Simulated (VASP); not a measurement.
# Te2Mo in VASP: single point with PBE

Aim: the single point of Te2Mo with PBE.

Everything below comes from runs of VASP 6.6.1. Logs are shortened: lines on timing, memory, paths and dates and some standing lists are left out, and cuts for length are marked.

**1. The cell of the first run**

The typed cell holds 6 atoms: a = 3.505 Å, b = 3.505 Å, c = 13.752 Å, α = 90.00°, β = 90.00°, γ = 60.00°.

**2. Single point, PBE**

Contents of INCAR:

```
SYSTEM = Te2Mo
ALGO = Normal ; EDIFF = 1E-6
ENCUT = 520 ; GGA = PE
ISIF = 2 ; ISMEAR = -1
LASPH = .TRUE. ; LCHARG = .FALSE.
LREAL = .FALSE. ; LWAVE = .FALSE.
NBANDS = 35 ; NELM = 80
PREC = Accurate ; SIGMA = 0.1
```

Contents of KPOINTS:

```
k-points
0
G
  11 11 3
  0 0 0
```

Contents of POSCAR:

```
Te2Mo
1.0
    1.7526120000      3.0356110000      0.0000000000
   -1.7526120000      3.0356110000      0.0000000000
    0.0000000000      0.0000000000     13.7522450000
Te Mo
4 2
Direct
    0.3333000000      0.3334000000      0.6250000000
    0.6666000000      0.6667000000      0.1250000000
    0.3333000000      0.3334000000      0.8750000000
    0.6667000000      0.6667000000      0.3750000000
    0.3333000000      0.3334000000      0.2500000000
    0.6666000000      0.6667000000      0.7500000000
```

Potentials or basis: VASP PAW PBE potentials, release 64 (Te, Mo_sv).

The run is started by

```sh
cat potpaw_PBE.64/Te/POTCAR potpaw_PBE.64/Mo_sv/POTCAR > POTCAR
mpirun -np 1 vasp_std > vasp.out
```

OUTCAR:

```text
SYSTEM = Te2Mo
   EDIFF = 1E-6
   ENCUT = 520
   GGA = PE
   ISIF = 2
   ISMEAR = -1
   LASPH = .TRUE.
   LREAL = .FALSE.
   NELM = 80
   PREC = Accurate

 ion  position               nearest neighbor table
   1  0.333  0.333  0.625-   6 2.66   6 2.66   6 2.66   3 3.44
   2  0.667  0.667  0.125-   5 2.66   5 2.66   5 2.66   4 3.44
   3  0.333  0.333  0.875-   6 2.66   6 2.66   6 2.66   1 3.44
   4  0.667  0.667  0.375-   5 2.66   5 2.66   5 2.66   2 3.44
   5  0.333  0.333  0.250-   2 2.66   4 2.66   4 2.66   2 2.66   2 2.66   4 2.66
   6  0.667  0.667  0.750-   1 2.66   3 2.66   1 2.66   3 2.66   1 2.66   3 2.66

  LATTYP: Found a hexagonal cell.
 ALAT       =     3.5052222420
 C/A-ratio  =     3.9233589343

  Lattice vectors:

 A1 = (   1.7526120000,  -3.0356110000,   0.0000000000)
 A2 = (   1.7526120000,   3.0356110000,   0.0000000000)
 A3 = (   0.0000000000,   0.0000000000,  13.7522450000)

Analysis of symmetry for initial positions (statically):
=====================================================================
 Subroutine PRICEL returns:
 Original cell was already a primitive cell.

 Routine SETGRP: Setting up the symmetry group for a
 hexagonal supercell.

 Subroutine GETGRP returns: Found  1 space group operations
 (whereof  1 operations were pure point group operations)
 out of a pool of 24 trial point group operations.

The static configuration has the point symmetry C_1 .

Analysis of symmetry for dynamics (positions and initial velocities):
=====================================================================
 Subroutine PRICEL returns:
 Original cell was already a primitive cell.

 Routine SETGRP: Setting up the symmetry group for a
 hexagonal supercell.

 Subroutine GETGRP returns: Found  1 space group operations
 (whereof  1 operations were pure point group operations)
 out of a pool of 24 trial point group operations.

The dynamic configuration has the point symmetry C_1 .

 Subroutine INISYM returns: Found  1 space group operations
 (whereof  1 operations are pure point group operations),
 and found     1 'primitive' translations

----------------------------------------------------------------------------------------

                                     Primitive cell

  volume of cell :     146.3307

  direct lattice vectors                    reciprocal lattice vectors
     1.752612000  3.035611000  0.000000000     0.285288472  0.164711486  0.000000000
    -1.752612000  3.035611000  0.000000000    -0.285288472  0.164711486  0.000000000
     0.000000000  0.000000000 13.752245000     0.000000000  0.000000000  0.072715400

  length of vectors
     3.505222242  3.505222242 13.752245000     0.329422808  0.329422808  0.072715400

  position of ions in fractional coordinates (direct lattice)
     0.333300000  0.333400000  0.625000000
     0.666600000  0.666700000  0.125000000
     0.333300000  0.333400000  0.875000000
     0.666700000  0.666700000  0.375000000
     0.333300000  0.333400000  0.250000000
     0.666600000  0.666700000  0.750000000

  ion indices of the primitive-cell ions
   primitive index   ion index
                 1           1
                 2           2
                 3           3
                 4           4
                 5           5
                 6           6

----------------------------------------------------------------------------------------

 KPOINTS: k-points

Automatic generation of k-mesh.
 Grid dimensions read from file:
 generate k-points for:   11   11    3

 Generating k-lattice:

  Cartesian coordinates                     Fractional coordinates (reciprocal lattice)
     0.025935316  0.014973771  0.000000000     0.090909091  0.000000000  0.000000000
    -0.025935316  0.014973771  0.000000000     0.000000000  0.090909091  0.000000000
     0.000000000  0.000000000  0.024238467     0.000000000  0.000000000  0.333333333

  Length of vectors
     0.029947528  0.029947528  0.024238467

  Shift w.r.t. Gamma in fractional coordinates (k-lattice)
     0.000000000  0.000000000  0.000000000

 Subroutine IBZKPT returns following result:
 ===========================================

 Found    182 irreducible k-points:

 Following reciprocal coordinates:
            Coordinates               Weight
  0.000000  0.000000  0.000000      1.000000
  0.090909  0.000000  0.000000      2.000000
  0.090909  0.090909  0.000000      2.000000
  0.000000  0.090909  0.000000      2.000000
  0.181818  0.000000  0.000000      2.000000
  0.181818  0.181818  0.000000      2.000000
[... 16 lines left out ...]
  0.181818 -0.090909  0.000000      2.000000
 -0.090909 -0.272727  0.000000      2.000000
 [... further k-points ...]
   k-points           NKPTS =    182   k-points in BZ     NKDIM =    182   number of bands    NBANDS=     35
   number of dos      NEDOS =    301   number of ions     NIONS =      6
   total plane-waves  NPLWV =  84672
   dimension x,y,z NGX =    28 NGY =   28 NGZ =  108
   dimension x,y,z NGXF=    56 NGYF=   56 NGZF=  216
   ions per type =               4   2
   NGX,Y,Z   is equivalent  to a cutoff of  13.28, 13.28, 13.06 a.u.
   NGXF,Y,Z  is equivalent  to a cutoff of  26.56, 26.56, 26.11 a.u.
 SYSTEM =  Te2Mo
   PREC   = accura    normal or accurate (medium, high low for compatibility)
   ISTART =      0    job   : 0-new  1-cont  2-samecut
   ICHARG =      2    charge: 1-file 2-atom 10-const
   ISPIN  =      1    spin polarized calculation?
   LNONCOLLINEAR =      F non collinear calculations
   LSORBIT =      F    spin-orbit coupling
   LASPH  =      T    aspherical Exc in radial PAW
   ENCUT  =  520.0 eV  38.22 Ry    6.18 a.u.   6.52  6.52 25.57*2*pi/ulx,y,z
   NELM   =     80;   NELMIN=  2; NELMDL= -5     # of ELM steps
   EDIFF  = 0.1E-05   stopping-criterion for ELM
   LREAL  =      F    real-space projection
   EDIFFG = 0.1E-04   stopping-criterion for IOM
   NSW    =      0    number of steps for IOM
   IBRION =     -1    ionic relax: 0-MD 1-quasi-New 2-CG
   NFREE  =      0    steps in history (QN), initial steepest desc. (CG)
   ISIF   =      2    stress and relaxation
   ISYM   =      2    0-nonsym 1-usesym 2-fastsym
   POTIM  = 0.5000    time-step for ionic-motion
   TEBEG  =    0.0;   TEEND  =   0.0 temperature during run
   PSTRESS=    0.0 pullay stress
   NELECT =      52.0000    total number of electrons
   NUPDOWN=      -1.0000    fix difference up-down
   EMIN   =  10.00;   EMAX   =-10.00  energy-range for DOS
   EFERMI =   0.00;   METHOD = LEGACY
   ISMEAR =    -1;   SIGMA  =   0.10  broadening in eV -4-tet -1-fermi 0-gaus
   EFERMI_NEDOS =   21; number of points for ismear=-14 and -15
   IALGO  =     38    algorithm
   IMIX   =      4    mixing-type and parameters
     AMIX     =   0.40;   BMIX     =  1.00
     AMIX_MAG =   1.60;   BMIX_MAG =  1.00
  volume/ion in A,a.u.               =      24.39       164.58
  Fermi-wavevector in a.u.,A,eV,Ry     =   1.159571  2.191272 18.294469  1.344606
  Thomas-Fermi vector in A             =   2.296162
   LORBIT       =      0    0 simple, 1 ext, 2 COOP (PROOUT), +10 PAW based schemes
   GGA     = PE    functional components
   LHFCALC =     F    Hartree Fock is set to
   AEXX    =    0.0000 exact exchange contribution
   IVDW    =     0    specifies the selected vdW correction
   LEPSILON=     F    determine dielectric tensor
   LRPA    =     F    only Hartree local field effects (RPA)
 non-spin polarized calculation
  energy-cutoff  :      520.00
  volume of cell :      146.33
 maximum number of plane-waves:      3987
 NGX is ok and might be reduce to    28

 number of electron      52.0000000 magnetization

 Free energy of the ion-electron system (eV)
  ---------------------------------------------------
  ext. energy  EPLUGINS =         0.00000000
  ---------------------------------------------------
  free energy    TOTEN  =       -35.63705842 eV

  energy without entropy =      -35.63090293  energy(sigma->0) =      -35.63398068

 E-fermi :   8.8969     XC(G=0): -10.5014

 val. band max:        8.6212375130   @ k =   0.0000   0.0000   0.0000
 cond. band min:       9.3045097391   @ k =   0.3636  -0.3636   0.0000
 fundamental gap:      0.6832722261
 Fermi energy:         8.8968633271

 k-point     1 :       0.0000    0.0000    0.0000
  band No.  band energies     occupation
      1     -52.3246      2.00000
      2     -52.3246      2.00000
      3     -26.5141      2.00000
      4     -26.5140      2.00000
      5     -26.4109      2.00000
      6     -26.4109      2.00000
[... 27 lines left out ...]
     34      12.0525      0.00000
     35      14.2495      0.00000

 k-point     2 :       0.0909    0.0000    0.0000
  band No.  band energies     occupation
      1     -52.3238      2.00000
      2     -52.3237      2.00000
      3     -26.5113      2.00000
      4     -26.5112      2.00000
      5     -26.4227      2.00000
      6     -26.4226      2.00000
[... 27 lines left out ...]
     34      11.7987      0.00000
     35      14.8321      0.00000

 k-point     3 :       0.0909    0.0909    0.0000
  band No.  band energies     occupation
      1     -52.3238      2.00000
      2     -52.3237      2.00000
      3     -26.5113      2.00000
      4     -26.5112      2.00000
      5     -26.4227      2.00000
      6     -26.4227      2.00000
[... 27 lines left out ...]
     34      11.7990      0.00000
     35      14.8137      0.00000
[... 723 lines left out ...]
 k-point    23 :       0.1818   -0.0909    0.0000
  band No.  band energies     occupation
      1     -52.3194      2.00000
      2     -52.3193      2.00000
      3     -26.4975      2.00000
      4     -26.4975      2.00000
      5     -26.4779      2.00000
      6     -26.4779      2.00000
[... 27 lines left out ...]
     34      12.3360      0.00000
     35      15.4290      0.00000

 k-point    24 :      -0.0909   -0.2727    0.0000
  band No.  band energies     occupation
      1     -52.3194      2.00000
      2     -52.3193      2.00000
      3     -26.4975      2.00000
      4     -26.4975      2.00000
      5     -26.4779      2.00000
      6     -26.4779      2.00000
[... 27 lines left out ...]
     34      12.3361      0.00000
     35      15.4282      0.00000

 [... further k-points ...]

------------------------ aborting loop because EDIFF is reached ----------------------------------------

  FORCE on cell =-STRESS in cart. coord.  units (eV):
  Direction    XX          YY          ZZ          XY          YZ          ZX
  --------------------------------------------------------------------------------------
  -------------------------------------------------------------------------------------
  Total        6.8586663      6.8641383     12.6126464      0.0009394     -0.0040179     -0.0023182
  in kB       75.0956465     75.1555594    138.0960658      0.0102852     -0.0439925     -0.0253819
  external PRESSURE =      96.1157572 kB  Pullay stress =       0.0000000 kB

 VOLUME and BASIS-vectors are now :
 -----------------------------------------------------------------------------
  energy-cutoff  :      520.00
  volume of cell :      146.33
      direct lattice vectors                 reciprocal lattice vectors
     1.752612000  3.035611000  0.000000000     0.285288472  0.164711486  0.000000000
    -1.752612000  3.035611000  0.000000000    -0.285288472  0.164711486  0.000000000
     0.000000000  0.000000000 13.752245000     0.000000000  0.000000000  0.072715400

 POSITION                                       TOTAL-FORCE (eV/Angst)
 -----------------------------------------------------------------------------------
     -0.00018      2.02384      8.59515         0.000014     -0.001752     -1.590899
     -0.00018      4.04738      1.71903        -0.000058      0.001676     -1.590902
     -0.00018      2.02384     12.03321        -0.000003     -0.001781      1.590898
      0.00000      4.04768      5.15709        -0.001485     -0.000796      1.590901
     -0.00018      2.02384      3.43806         0.001524     -0.000900      0.000000
     -0.00018      4.04738     10.31418         0.000008      0.003552      0.000001
 -----------------------------------------------------------------------------------
    total drift:                               -0.000002      0.000002      0.000002

  FREE ENERGIE OF THE ION-ELECTRON SYSTEM (eV)
  ---------------------------------------------------
  free  energy   TOTEN  =       -35.6370584240 eV

  energy  without entropy=      -35.6309029272  energy(sigma->0) =      -35.63398068
```

Run time: 14 min. Hardware: 1 thread of AMD EPYC 7R43 (Zen 3), shared host; peak memory 0.78 GiB.

Results:

- Free energy: -35.6371 eV
- Pressure: 9.6 GPa
- Largest force: 1.591 eV/Å
- Band gap on the k mesh: 0.68 eV (least direct gap 1.11 eV)

Forces in eV/Å, atoms in the order of the input:
```
Te   0.000 -0.002 -1.591
Te   0.000  0.002 -1.591
Te   0.000 -0.002  1.591
Te  -0.001 -0.001  1.591
Mo   0.002 -0.001  0.000
Mo   0.000  0.004  0.000
```

Stress tensor (GPa, compression positive):
```
 7.51  0.00  0.00
 0.00  7.52  0.00
 0.00  0.00 13.81
```

Levels at points of the mesh, in eV from the valence-band top:
| k point | band 24 | band 25 | band 26 | band 27 | band 28 | band 29 |
| --- | --- | --- | --- | --- | --- | --- |
| (0.00, 0.00, 0.00) | -1.14 | -0.30 | 0.00 | 2.84 | 2.84 | 2.95 |

Caveat: the stress differs along the axes, from 8 to 14 GPa; spin-orbit coupling is left out, which moves the levels of the heavy elements; forces of over 1 eV/Å act on the atoms, so gaps and moduli don't describe the material at rest.
